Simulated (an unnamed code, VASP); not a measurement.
**Two plane-wave programs on Ti2Ge6Mo**

File INCAR:

```
SYSTEM = Ti2Ge6Mo
PREC = Accurate ; ENCUT = 500
EDIFF = 1E-6 ; ISMEAR = 0
SIGMA = 0.1 ; LREAL = .False.
LASPH = .True. ; NELM = 200
ALGO = Normal ; ISIF = 2
LWAVE = .False. ; LCHARG = .True.
ISPIN = 2 ; MAGMOM = 1 1 0 0 0 0 0 0 1
LORBIT = 11 ; LMAXMIX = 4
GGA = PE ; LELF = .True.
LVHAR = .True. ; NBANDS = 75
GGA_COMPAT = .False.
```

KPOINTS

```
regular mesh
0
Gamma
  4 4 4
  0 0 0
```

The input POSCAR:

```
Ti2Ge6Mo
1.0
    0.0000000000      4.2423831000      7.1422552000
    2.3717241000      0.0000000000      7.1422552000
    2.3717241000      4.2423831000      0.0000000000
Ti Ge Mo
2 6 1
Direct
    0.6696910000      0.6696910000      0.3303090000
    0.3303090000      0.3303090000      0.6696910000
    0.0018880000      0.3264800000      0.6735200000
    0.3378750000      0.6621250000      0.3378750000
    0.6735200000      0.9981120000      0.0018880000
    0.3264800000      0.0018880000      0.9981120000
    0.6621250000      0.3378750000      0.6621250000
    0.9981120000      0.6735200000      0.3264800000
    0.0000000000      0.0000000000      0.0000000000
```

Input for the unnamed code:

```yaml
crystal:
  lattice:
    - [0.0, 4.2423831, 7.1422552]
    - [2.3717241, 0.0, 7.1422552]
    - [2.3717241, 4.2423831, 0.0]
  atoms:
    - { symbol: Ti, position: [0.669691, 0.669691, 0.330309], spin: 1.0 }
    - { symbol: Ti, position: [0.330309, 0.330309, 0.669691], spin: 1.0 }
    - { symbol: Ge, position: [0.001888, 0.32648, 0.67352] }
    - { symbol: Ge, position: [0.337875, 0.662125, 0.337875] }
    - { symbol: Ge, position: [0.67352, 0.998112, 0.001888] }
    - { symbol: Ge, position: [0.32648, 0.001888, 0.998112] }
    - { symbol: Ge, position: [0.662125, 0.337875, 0.662125] }
    - { symbol: Ge, position: [0.998112, 0.67352, 0.32648] }
    - { symbol: Mo, position: [0.0, 0.0, 0.0], spin: 1.0 }
basis:
  ecutwfc: 420
kpoints:
  mp_grid: { grid: [4, 4, 4] }
hamiltonian:
  xc: pbe
scf:
  occupations: { method: gaussian, width: 0.1 }
  lower_state_search: "off"
output:
  forces: true
  stress: true
  eigenvalues: true
  populations: true
magnetization:
  spin_polarized: true
```

Alike in both runs: task single point; functional PBE; k mesh 4 × 4 × 4; occupations gaussian, width 0.1 eV; collinear spin.

|  | VASP | unnamed code |
| --- | --- | --- |
| version | VASP 6.6.1 | unnamed code |
| potentials or method | VASP PAW PBE potentials, release 64 (Ti_sv, Ge_d, Mo_sv) | scalar-relativistic, plane waves, PAW |
| plane-wave cutoff (eV) | 500 | 420 |
| valence electrons in the cell | 122 | 122 |

The unnamed code gave:

| Quantity | Value |
| --- | --- |
| gap on the k mesh at the Fermi level (eV) | none |
| pressure (GPa) | 0.0 |
| traceless stress, the component that is largest in VASP (GPa) | 0.30 |
| rms of the force components (eV/Å) | 0.030 |
| net moment per atom (μB) | 0.00 |

Task: Estimate VASP's values.

Result: gap on the k mesh at the Fermi level (eV): none; pressure (GPa): 0.0; traceless stress, the component that is largest in VASP (GPa): 0.30; rms of the force components (eV/Å): 0.032; net moment per atom (μB): 0.00.

Atom by atom the forces differ by 0.003 eV/Å (rms over components). A gap of «none» marks a metal or a gap that the smearing closes. The functional is the same, so the differences come from potentials, cutoffs and numerics. The unnamed code's warnings: seeded moment not kept.

The k mesh is coarse, so the values compare programs but aren't converged.

Cost of the runs:

|  | unnamed code | VASP |
| --- | --- | --- |
| wall time | 13 s | not given |
| run on | 4 threads | 1 core |
| processor | Arm Neoverse V2 | Intel Xeon Platinum 8259CL (Skylake/Cascade Lake) |
| launch command | `dft run input.yaml --threads 4 --pin off --max-ram 8192MiB --backend cpu --events-out ev --progress --plain --runs-dir out` | `mpirun -np 1 vasp_std > vasp.out` |

Each run was timed once on a shared host, so it is rough. A run may also have computed things that aren't shown. The unnamed code was a development build. These times show the scale of the cost.
